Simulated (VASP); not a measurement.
# BP2 (Pa-3) in VASP: relaxation of cell and atoms with PBE

Aim: the relaxation of cell and atoms of BP2 with PBE.

Program: VASP 6.6.1. These are calculated values, not measurements. Logs are shortened: lines on timing, memory, paths and dates and some standing lists are left out, and cuts for length are marked.

### Step 1. The cell of the first run

It takes space group Pa-3 (No. 205, cubic). Conventional cell: a = 5.670 Å, b = 5.670 Å, c = 5.670 Å, α = 90.00°, β = 90.00°, γ = 90.00°. Within 3.1 Å of B (site symmetry -3) lie 6 P at 2.38 Å. Within 2.9 Å of P (site symmetry 3) lie 1 P at 2.16 Å and 3 B at 2.38 Å.

### Step 2. Relaxation of cell and atoms, PBE

File INCAR:

```
PREC = Accurate
ENCUT = 500
EDIFF = 1E-7
ISMEAR = 0
SIGMA = 0.2
LREAL = F
LASPH = T
NELM = 120
ALGO = Normal
ISIF = 3
LWAVE = F
LCHARG = F
GGA = PE
IBRION = 2
NSW = 36
EDIFFG = -0.08
GGA_COMPAT = F
NELMIN = 4
```

File KPOINTS:

```
regular mesh
0
Gamma
  3 3 3
```

File POSCAR:

```
BP2
1.0
    5.6700000000      0.0000000000      0.0000000000
    0.0000000000      5.6700000000      0.0000000000
    0.0000000000      0.0000000000      5.6700000000
B P
4 8
Direct
    0.0000000000      0.0000000000      0.0000000000
    0.5000000000      0.5000000000      0.0000000000
    0.0000000000      0.5000000000      0.5000000000
    0.5000000000      0.0000000000      0.5000000000
    0.6100000000      0.8900000000      0.1100000000
    0.3900000000      0.1100000000      0.8900000000
    0.8900000000      0.1100000000      0.6100000000
    0.1100000000      0.8900000000      0.3900000000
    0.1100000000      0.6100000000      0.8900000000
    0.8900000000      0.3900000000      0.1100000000
    0.6100000000      0.6100000000      0.6100000000
    0.3900000000      0.3900000000      0.3900000000
```

Potentials or basis: VASP PAW PBE potentials, release 64 (B, P).

Started as:

```sh
> cat potpaw_PBE.64/B/POTCAR potpaw_PBE.64/P/POTCAR > POTCAR
> mpirun -np 1 vasp_std > vasp.out
```

OUTCAR:

```text
PREC = Accurate
   ENCUT = 500
   EDIFF = 1E-7
   ISMEAR = 0
   LREAL = F
   LASPH = T
   NELM = 120
   ISIF = 3
   GGA = PE
   IBRION = 2
   NSW = 36
   EDIFFG = -0.08
   NELMIN = 4

 ion  position               nearest neighbor table
   1  0.000  0.000  0.000-   5 2.38   6 2.38   7 2.38   8 2.38   9 2.38  10 2.38
   2  0.500  0.500  0.000-   5 2.38   6 2.38   9 2.38  10 2.38  11 2.38  12 2.38
   3  0.000  0.500  0.500-   7 2.38   8 2.38   9 2.38  10 2.38  11 2.38  12 2.38
   4  0.500  0.000  0.500-   5 2.38   6 2.38   7 2.38   8 2.38  11 2.38  12 2.38
   5  0.610  0.890  0.110-   6 2.16   2 2.38   4 2.38   1 2.38
   6  0.390  0.110  0.890-   5 2.16   2 2.38   4 2.38   1 2.38
   7  0.890  0.110  0.610-   8 2.16   3 2.38   4 2.38   1 2.38
   8  0.110  0.890  0.390-   7 2.16   3 2.38   4 2.38   1 2.38
   9  0.110  0.610  0.890-  10 2.16   2 2.38   3 2.38   1 2.38
  10  0.890  0.390  0.110-   9 2.16   2 2.38   3 2.38   1 2.38
  11  0.610  0.610  0.610-  12 2.16   3 2.38   4 2.38   2 2.38
  12  0.390  0.390  0.390-  11 2.16   3 2.38   4 2.38   2 2.38

  LATTYP: Found a simple cubic cell.
 ALAT       =     5.6700000000

  Lattice vectors:

 A1 = (   5.6700000000,   0.0000000000,   0.0000000000)
 A2 = (   0.0000000000,   5.6700000000,   0.0000000000)
 A3 = (   0.0000000000,   0.0000000000,   5.6700000000)

Analysis of symmetry for initial positions (statically):
=====================================================================
 Subroutine PRICEL returns:
 Original cell was already a primitive cell.

 Routine SETGRP: Setting up the symmetry group for a
 simple cubic supercell.

 Subroutine GETGRP returns: Found 24 space group operations
 (whereof  6 operations were pure point group operations)
 out of a pool of 48 trial point group operations.

The static configuration has the point symmetry S_6 .
 The point group associated with its full space group is T_h .

Analysis of symmetry for dynamics (positions and initial velocities):
=====================================================================
 Subroutine PRICEL returns:
 Original cell was already a primitive cell.

 Routine SETGRP: Setting up the symmetry group for a
 simple cubic supercell.

 Subroutine GETGRP returns: Found 24 space group operations
 (whereof  6 operations were pure point group operations)
 out of a pool of 48 trial point group operations.

The dynamic configuration has the point symmetry S_6 .
 The point group associated with its full space group is T_h .

 Subroutine INISYM returns: Found 24 space group operations
 (whereof  6 operations are pure point group operations),
 and found     1 'primitive' translations

----------------------------------------------------------------------------------------

                                     Primitive cell

  volume of cell :     182.2843

  direct lattice vectors                    reciprocal lattice vectors
     5.670000000  0.000000000  0.000000000     0.176366843  0.000000000  0.000000000
     0.000000000  5.670000000  0.000000000     0.000000000  0.176366843  0.000000000
     0.000000000  0.000000000  5.670000000     0.000000000  0.000000000  0.176366843

  length of vectors
     5.670000000  5.670000000  5.670000000     0.176366843  0.176366843  0.176366843

  position of ions in fractional coordinates (direct lattice)
     0.000000000  0.000000000  0.000000000
     0.500000000  0.500000000  0.000000000
     0.000000000  0.500000000  0.500000000
     0.500000000  0.000000000  0.500000000
     0.610000000  0.890000000  0.110000000
     0.390000000  0.110000000  0.890000000
     0.890000000  0.110000000  0.610000000
     0.110000000  0.890000000  0.390000000
     0.110000000  0.610000000  0.890000000
     0.890000000  0.390000000  0.110000000
     0.610000000  0.610000000  0.610000000
     0.390000000  0.390000000  0.390000000

  ion indices of the primitive-cell ions
   primitive index   ion index
                 1           1
                 2           2
                 3           3
                 4           4
                 5           5
                 6           6
                 7           7
                 8           8
                 9           9
                10          10
                11          11
                12          12

----------------------------------------------------------------------------------------

 KPOINTS: regular mesh

Automatic generation of k-mesh.
 Grid dimensions read from file:
 generate k-points for:    3    3    3

 Generating k-lattice:

  Cartesian coordinates                     Fractional coordinates (reciprocal lattice)
     0.058788948  0.000000000  0.000000000     0.333333333  0.000000000  0.000000000
     0.000000000  0.058788948  0.000000000     0.000000000  0.333333333  0.000000000
     0.000000000  0.000000000  0.058788948     0.000000000  0.000000000  0.333333333

  Length of vectors
     0.058788948  0.058788948  0.058788948

  Shift w.r.t. Gamma in fractional coordinates (k-lattice)
     0.000000000  0.000000000  0.000000000

 Subroutine IBZKPT returns following result:
 ===========================================

 Found      4 irreducible k-points:

 Following reciprocal coordinates:
            Coordinates               Weight
  0.000000  0.000000  0.000000      1.000000
  0.333333  0.000000  0.000000      6.000000
  0.333333  0.333333  0.000000     12.000000
  0.333333  0.333333  0.333333      8.000000
   k-points           NKPTS =      4   k-points in BZ     NKDIM =      4   number of bands    NBANDS=     33
   number of dos      NEDOS =    301   number of ions     NIONS =     12
   total plane-waves  NPLWV =  74088
   dimension x,y,z NGX =    42 NGY =   42 NGZ =   42
   dimension x,y,z NGXF=    84 NGYF=   84 NGZF=   84
   ions per type =               4   8
   NGX,Y,Z   is equivalent  to a cutoff of  12.31, 12.31, 12.31 a.u.
   NGXF,Y,Z  is equivalent  to a cutoff of  24.63, 24.63, 24.63 a.u.
 SYSTEM =  unknown system
   PREC   = accura    normal or accurate (medium, high low for compatibility)
   ISTART =      0    job   : 0-new  1-cont  2-samecut
   ICHARG =      2    charge: 1-file 2-atom 10-const
   ISPIN  =      1    spin polarized calculation?
   LNONCOLLINEAR =      F non collinear calculations
   LSORBIT =      F    spin-orbit coupling
   LASPH  =      T    aspherical Exc in radial PAW
   ENCUT  =  500.0 eV  36.75 Ry    6.06 a.u.  10.34 10.34 10.34*2*pi/ulx,y,z
   NELM   =    120;   NELMIN=  4; NELMDL= -5     # of ELM steps
   EDIFF  = 0.1E-06   stopping-criterion for ELM
   LREAL  =      F    real-space projection
   EDIFFG = -.8E-01   stopping-criterion for IOM
   NSW    =     36    number of steps for IOM
   IBRION =      2    ionic relax: 0-MD 1-quasi-New 2-CG
   NFREE  =      1    steps in history (QN), initial steepest desc. (CG)
   ISIF   =      3    stress and relaxation
   ISYM   =      2    0-nonsym 1-usesym 2-fastsym
   POTIM  = 0.5000    time-step for ionic-motion
   TEBEG  =    0.0;   TEEND  =   0.0 temperature during run
   PSTRESS=    0.0 pullay stress
   NELECT =      52.0000    total number of electrons
   NUPDOWN=      -1.0000    fix difference up-down
   EMIN   =  10.00;   EMAX   =-10.00  energy-range for DOS
   EFERMI =   0.00;   METHOD = LEGACY
   ISMEAR =     0;   SIGMA  =   0.20  broadening in eV -4-tet -1-fermi 0-gaus
   EFERMI_NEDOS =   21; number of points for ismear=-14 and -15
   IALGO  =     38    algorithm
   IMIX   =      4    mixing-type and parameters
     AMIX     =   0.40;   BMIX     =  1.00
     AMIX_MAG =   1.60;   BMIX_MAG =  1.00
  volume/ion in A,a.u.               =      15.19       102.51
  Fermi-wavevector in a.u.,A,eV,Ry     =   1.077688  2.036534 15.801950  1.161411
  Thomas-Fermi vector in A             =   2.213606
   LORBIT       =      0    0 simple, 1 ext, 2 COOP (PROOUT), +10 PAW based schemes
   GGA     = PE    functional components
   LHFCALC =     F    Hartree Fock is set to
   AEXX    =    0.0000 exact exchange contribution
   IVDW    =     0    specifies the selected vdW correction
   LEPSILON=     F    determine dielectric tensor
   LRPA    =     F    only Hartree local field effects (RPA)
 conjugate gradient relaxation of ions
 non-spin polarized calculation
 Gauss-broadening in eV      SIGMA  =   0.20
  energy-cutoff  :      500.00
  volume of cell :      182.28
 maximum number of plane-waves:      4653
 NGX is ok and might be reduce to    42

--------------------------------------- Ionic step        1  -------------------------------------------

 number of electron      51.9999997 magnetization

 Free energy of the ion-electron system (eV)
  ---------------------------------------------------
  ext. energy  EPLUGINS =         0.00000000
  ---------------------------------------------------
  free energy    TOTEN  =       -61.30830739 eV

  energy without entropy =      -61.18212630  energy(sigma->0) =      -61.24521684

------------------------ aborting loop because EDIFF is reached ----------------------------------------

  FORCE on cell =-STRESS in cart. coord.  units (eV):
  Direction    XX          YY          ZZ          XY          YZ          ZX
  --------------------------------------------------------------------------------------
  -------------------------------------------------------------------------------------
  Total      -18.0978772    -18.0978772    -18.0978772     -0.0000000      0.0000000     -0.0000000
  in kB     -159.0702792   -159.0702792   -159.0702792     -0.0000000      0.0000000     -0.0000000
  external PRESSURE =    -159.0702792 kB  Pullay stress =       0.0000000 kB
[... 261 lines left out ...]
  energy  without entropy=      -63.7278806945  energy(sigma->0) =      -63.79297520

--------------------------------------- Ionic step        7  -------------------------------------------

 number of electron      51.9999996 magnetization

 Free energy of the ion-electron system (eV)
  ---------------------------------------------------
  ext. energy  EPLUGINS =         0.00000000
  ---------------------------------------------------
  free energy    TOTEN  =       -63.86608727 eV

  energy without entropy =      -63.73569968  energy(sigma->0) =      -63.80089347

 E-fermi :   9.0575     XC(G=0): -11.4307

 val. band max:        8.9641578995   @ k =   0.3333   0.0000   0.0000
 cond. band min:       9.1345156332   @ k =   0.3333   0.3333   0.3333
 fundamental gap:      0.1703577337
 Fermi energy:         9.0575262160

 k-point     1 :       0.0000    0.0000    0.0000
  band No.  band energies     occupation
      1      -7.2341      2.00000
      2      -3.1725      2.00000
      3      -3.1725      2.00000
      4      -3.1725      2.00000
      5      -2.0778      2.00000
      6      -2.0778      2.00000
[... 25 lines left out ...]
     32      12.8778      0.00000
     33      12.8778      0.00000

 k-point     2 :       0.3333    0.0000    0.0000
  band No.  band energies     occupation
      1      -6.7069      2.00000
      2      -5.1584      2.00000
      3      -2.8821      2.00000
      4      -2.8593      2.00000
      5      -1.7476      2.00000
      6      -1.6133      2.00000
[... 25 lines left out ...]
     32      12.7062      0.00000
     33      13.1586      0.00000

 k-point     3 :       0.3333    0.3333    0.0000
  band No.  band energies     occupation
      1      -6.1861      2.00000
      2      -4.6697      2.00000
      3      -4.6664      2.00000
      4      -3.3756      2.00000
      5      -1.8064      2.00000
      6      -1.4280      2.00000
[... 25 lines left out ...]
     32      12.1440      0.00000
     33      12.2165      0.00000

 k-point     4 :       0.3333    0.3333    0.3333
  band No.  band energies     occupation
      1      -5.6757      2.00000
      2      -4.2575      2.00000
      3      -4.2344      2.00000
      4      -4.2344      2.00000
      5      -2.4456      2.00000
      6      -2.4456      2.00000
[... 64 lines left out ...]
  FREE ENERGIE OF THE ION-ELECTRON SYSTEM (eV)
  ---------------------------------------------------
  free  energy   TOTEN  =       -63.8660872671 eV

  energy  without entropy=      -63.7356996768  energy(sigma->0) =      -63.80089347

 reached required accuracy - stopping structural energy minimisation
```

Wall time 2.5 min (1 thread of Intel Xeon 8481C, shared host); peak memory 0.26 GiB.

Results:

| Quantity | Value |
| --- | --- |
| Free energy | -63.8661 eV |
| Relaxed volume | 12.22 Å³/atom |
| Relaxed cell | a = 5.274 Å, b = 5.274 Å, c = 5.274 Å, α = 90.00°, β = 90.00°, γ = 90.00° |
| Space group after relaxing (to 0.1 Å) | Pa-3 (No. 205) |
| Energy gained by relaxing | 213.1 meV/atom |
| Ionic steps | 7 |
| Pressure after relaxing | -1.0 GPa |
| Largest force after relaxing | 0.016 eV/Å |
| Band gap on the k mesh | zero (bands 26 and 27 overlap by 0.26 eV) |

Forces in eV/Å, atoms in the order of the input:
```
B    0.000  0.000  0.000
B    0.000  0.000  0.000
B    0.000  0.000  0.000
B    0.000  0.000  0.000
P   -0.009  0.009 -0.009
P    0.009 -0.009  0.009
P    0.009 -0.009 -0.009
P   -0.009  0.009  0.009
P   -0.009 -0.009  0.009
P    0.009  0.009 -0.009
P   -0.009 -0.009 -0.009
P    0.009  0.009  0.009
```

The path:
| step | energy change (eV) | largest force (eV/Å) | pressure (GPa) | volume (Å³) |
| --- | --- | --- | --- | --- |
| 1 | 0.0000 | 0.6920 | -15.91 | 182.28 |
| 2 | -2.1190 | 1.6844 | 4.45 | 145.32 |
| 3 | -2.1380 | 1.6072 | 2.16 | 147.77 |
| 4 | -2.5467 | 0.0202 | 2.00 | 143.24 |
| 5 | -2.5498 | 0.0892 | 1.88 | 143.68 |
| 6 | -2.5498 | 0.0683 | 1.90 | 143.60 |
| 7 | -2.5578 | 0.0162 | -1.00 | 146.68 |

Final structure:
```yaml
crystal:
  lattice:
    - [5.27380, 0.00000, 0.00000]
    - [0.00000, 5.27380, 0.00000]
    - [0.00000, 0.00000, 5.27380]
  atoms:
    - { symbol: B, position: [0.00000, 0.00000, 0.00000] }
    - { symbol: B, position: [0.50000, 0.50000, 0.00000] }
    - { symbol: B, position: [0.00000, 0.50000, 0.50000] }
    - { symbol: B, position: [0.50000, 0.00000, 0.50000] }
    - { symbol: P, position: [0.62160, 0.87840, 0.12160] }
    - { symbol: P, position: [0.37840, 0.12160, 0.87840] }
    - { symbol: P, position: [0.87840, 0.12160, 0.62160] }
    - { symbol: P, position: [0.12160, 0.87840, 0.37840] }
    - { symbol: P, position: [0.12160, 0.62160, 0.87840] }
    - { symbol: P, position: [0.87840, 0.37840, 0.12160] }
    - { symbol: P, position: [0.62160, 0.62160, 0.62160] }
    - { symbol: P, position: [0.37840, 0.37840, 0.37840] }
```

Caveat: the k points lie up to 0.40 Å⁻¹ apart in the final cell; the volume moved by over 15 % at a fixed basis, so the end points are rough; semilocal functionals underestimate gaps, and a narrow one can read as zero.

The gap in the log of VASP goes by the Fermi energy; the results here count the filled bands.